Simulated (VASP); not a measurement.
# RbCl (Fm-3m) in VASP: further runs, part 2 of 2

VASP 6.6.1. Earlier steps stand in the parts before.

### 4 Single point, PBE+D4+U

INCAR reads:

```
SYSTEM = RbCl
PREC = Accurate
ENCUT = 500
EDIFF = 1E-6
ISMEAR = -1
SIGMA = 0.2585199978643553
LREAL = .False.
LASPH = .True.
NELM = 200
ALGO = Normal
ISIF = 2
LWAVE = .False.
LCHARG = .True.
LDAU = .True.
LDAUTYPE = 2
LDAUL = -1 1
LDAUU = 0 1.3
LDAUJ = 0 0
LDAUPRINT = 1
GGA = PE
IVDW = 13
LELF = .True.
LVHAR = .True.
NBANDS = 15
ISYM = 0
GGA_COMPAT = .False.
```

KPOINTS reads:

```
Automatic mesh
0
Gamma
  5 3 3
  0 0 0
```

POSCAR reads:

```
RbCl
1.0
    0.0000000000      3.3087073290      3.3087073290
    3.3087073290      0.0000000000      3.3087073290
    3.3087073290      3.3087073290      0.0000000000
Rb Cl
1 1
Direct
    0.0000000000      0.0000000000      0.0000000000
    0.5000000000      0.5000000000      0.5000000000
```

Potentials or basis: VASP PAW PBE potentials, release 64 (Rb_sv, Cl).

The run is started by

```
cat potpaw_PBE.64/Rb_sv/POTCAR potpaw_PBE.64/Cl/POTCAR > POTCAR
mpirun -np 1 vasp_std > vasp.out
```

OUTCAR:

```text
SYSTEM = RbCl
   PREC = Accurate
   ENCUT = 500
   EDIFF = 1E-6
   ISMEAR = -1
   LREAL = .False.
   LASPH = .True.
   NELM = 200
   ISIF = 2
   GGA = PE
   IVDW = 13
   ISYM = 0

 ion  position               nearest neighbor table
   1  0.000  0.000  0.000-   2 3.31   2 3.31   2 3.31   2 3.31   2 3.31   2 3.31
   2  0.500  0.500  0.500-   1 3.31   1 3.31   1 3.31   1 3.31   1 3.31   1 3.31

IMPORTANT INFORMATION: All symmetrisations will be switched off!
NOSYMM: (Re-)initialisation of all symmetry stuff for point group C_1.

----------------------------------------------------------------------------------------

                                     Primitive cell

  volume of cell :      72.4444

  direct lattice vectors                    reciprocal lattice vectors
     0.000000000  3.308707329  3.308707329    -0.151116418  0.151116418  0.151116418
     3.308707329  0.000000000  3.308707329     0.151116418 -0.151116418  0.151116418
     3.308707329  3.308707329  0.000000000     0.151116418  0.151116418 -0.151116418

  length of vectors
     4.679218779  4.679218779  4.679218779     0.261741314  0.261741314  0.261741314

  position of ions in fractional coordinates (direct lattice)
     0.000000000  0.000000000  0.000000000
     0.500000000  0.500000000  0.500000000

  ion indices of the primitive-cell ions
   primitive index   ion index
                 1           1
                 2           2

----------------------------------------------------------------------------------------

 KPOINTS: Automatic mesh

Automatic generation of k-mesh.
 Grid dimensions read from file:
 generate k-points for:    5    3    3

 Generating k-lattice:

  Cartesian coordinates                     Fractional coordinates (reciprocal lattice)
    -0.030223284  0.030223284  0.030223284     0.200000000  0.000000000  0.000000000
     0.050372139 -0.050372139  0.050372139     0.000000000  0.333333333  0.000000000
     0.050372139  0.050372139 -0.050372139     0.000000000  0.000000000  0.333333333

  Length of vectors
     0.052348263  0.087247105  0.087247105

  Shift w.r.t. Gamma in fractional coordinates (k-lattice)
     0.000000000  0.000000000  0.000000000

[... 109 lines left out ...]
 NGX is ok and might be reduce to    36

 number of electron      16.0000002 magnetization

 Free energy of the ion-electron system (eV)
  ---------------------------------------------------
  ext. energy  EPLUGINS =         0.00000000
  ---------------------------------------------------
  free energy    TOTEN  =        -5.73781518 eV

  energy without entropy =       -5.73769330  energy(sigma->0) =       -5.73775424

 E-fermi :   1.0060     XC(G=0):  -7.2786

 val. band max:       -1.9799489150   @ k =   0.0000   0.0000   0.0000
 cond. band min:       3.0145212741   @ k =   0.0000   0.0000   0.0000
 fundamental gap:      4.9944701891
 Fermi energy:         1.0059893733

 k-point     1 :       0.0000    0.0000    0.0000
  band No.  band energies     occupation
      1     -25.9116      2.00000
      2     -13.8643      2.00000
      3      -9.9601      2.00000
      4      -9.9600      2.00000
      5      -9.9600      2.00000
      6      -1.9800      1.99998
      7      -1.9799      1.99998
      8      -1.9799      1.99998
      9       3.0145      0.00084
     10       6.0460      0.00000
     11       6.0460      0.00000
     12       6.0460      0.00000
     13       7.0211      0.00000
     14       7.0211      0.00000
[... 383 lines left out ...]
      2     -13.8676      2.00000
      3     -10.1022      2.00000
      4     -10.0695      2.00000
      5      -9.9528      2.00000
      6      -2.5021      2.00000
      7      -2.2417      1.99999
      8      -2.2354      1.99999
      9       5.6352      0.00000
     10       5.9073      0.00000
     11       7.5197      0.00000
     12       7.6229      0.00000
     13       8.9187      0.00000
     14       9.5363      0.00000
     15      10.0759      0.00000

------------------------ aborting loop because EDIFF is reached ----------------------------------------

  DFT-D4 for vdW energy calculation

  Edisp (eV):   -0.20709

  FORCE on cell =-STRESS in cart. coord.  units (eV):
  Direction    XX          YY          ZZ          XY          YZ          ZX
  --------------------------------------------------------------------------------------
  -------------------------------------------------------------------------------------
  Total       0.01677     0.01689     0.01689     0.00154    -0.00142     0.00154
  in kB       0.37081     0.37351     0.37350     0.03396    -0.03147     0.03397
  external pressure =        0.37 kB  Pullay stress =        0.00 kB

 VOLUME and BASIS-vectors are now :
 -----------------------------------------------------------------------------
  energy-cutoff  :      500.00
  volume of cell :       72.44
      direct lattice vectors                 reciprocal lattice vectors
     0.000000000  3.308707329  3.308707329    -0.151116418  0.151116418  0.151116418
     3.308707329  0.000000000  3.308707329     0.151116418 -0.151116418  0.151116418
     3.308707329  3.308707329  0.000000000     0.151116418  0.151116418 -0.151116418

 POSITION                                       TOTAL-FORCE (eV/Angst)
 -----------------------------------------------------------------------------------
      0.00000      0.00000      0.00000        -0.000011     -0.000011     -0.000027
      3.30871      3.30871      3.30871         0.000011      0.000011      0.000027
 -----------------------------------------------------------------------------------
    total drift:                                0.000016      0.000019      0.000033

  FREE ENERGIE OF THE ION-ELECTRON SYSTEM (eV)
  ---------------------------------------------------
  free  energy   TOTEN  =        -5.9449059449 eV

  energy  without entropy=       -5.9447840561  energy(sigma->0) =       -5.94484500
```

stdout:

```text
POSCAR found type information on POSCAR RbCl
 POSCAR found :  2 types and       2 ions
 scaLAPACK will be used
 LDA part: xc-table for (Slater+PW92), standard interpolation
 -----------------------------------------------------------------------------
|                                                                             |
|           W    W    AA    RRRRR   N    N  II  N    N   GGGG   !!!           |
|           W    W   A  A   R    R  NN   N  II  NN   N  G    G  !!!           |
|           W    W  A    A  R    R  N N  N  II  N N  N  G       !!!           |
|           W WW W  AAAAAA  RRRRR   N  N N  II  N  N N  G  GGG   !            |
|           WW  WW  A    A  R   R   N   NN  II  N   NN  G    G                |
|           W    W  A    A  R    R  N    N  II  N    N   GGGG   !!!           |
|                                                                             |
|     Your reciprocal lattice and k-lattice belong to different lattice       |
|     classes:                                                                |
|                                                                             |
|        The reciprocal lattice is body-centered cubic,                       |
|        whereas your k-lattice is base-centered monoclinic.                  |
|                                                                             |
|     Results are often still useful ...                                      |
|                                                                             |
 -----------------------------------------------------------------------------

 POSCAR, INCAR and KPOINTS ok, starting setup
 FFT: planning ... GRIDC
 FFT: planning ... GRID_SOFT
 FFT: planning ... GRID
 WAVECAR not read
 entering main loop
```

Run time: 40 s. Hardware: 1 thread of Intel Xeon 8259CL, shared host; peak memory 0.21 GiB.

What came out:

```yaml
Free_energy: -5.9449 eV
Pressure: 0.0 GPa
Band_gap_on_the_k_mesh: 4.99 eV
Dispersion_energy_per_atom: -0.104 eV
```

Caveat: the k points lie up to 0.54 Å⁻¹ apart; so wide a smearing shifts energies and pressures.

### 5 The runs side by side

```tsv
level	potentials or basis	U	k mesh	smearing	gap on the mesh (eV)	pressure (GPa)
PBEsol+U	VASP PAW PBE potentials, release 64 (Rb_sv, Cl)	Cl p U = 1.0 eV	4 × 4 × 4	gaussian 0.1 eV	4.83	-0.5
LDA+U	VASP PAW LDA potentials, release 64 (Rb_sv, Cl)	Cl p U = 6.8 eV	4 × 4 × 4	gaussian 0.01 eV	4.79	-2.1
PBE+D4+U	VASP PAW PBE potentials, release 64 (Rb_sv, Cl)	Cl p U = 1.3 eV	5 × 3 × 3	fermi-dirac 0.25852 eV	4.99	0.0
```

Alike in all rows: task single point; no spin polarisation; cell as given; cutoff (eV) 500.

Caveats: some runs use coarse meshes; the PAW data sets were made with another functional, which shifts forces and pressure a little (at least some runs); so wide a smearing shifts energies and pressures (at least some runs).

Absolute energies hang on the potentials; compare differences alone.
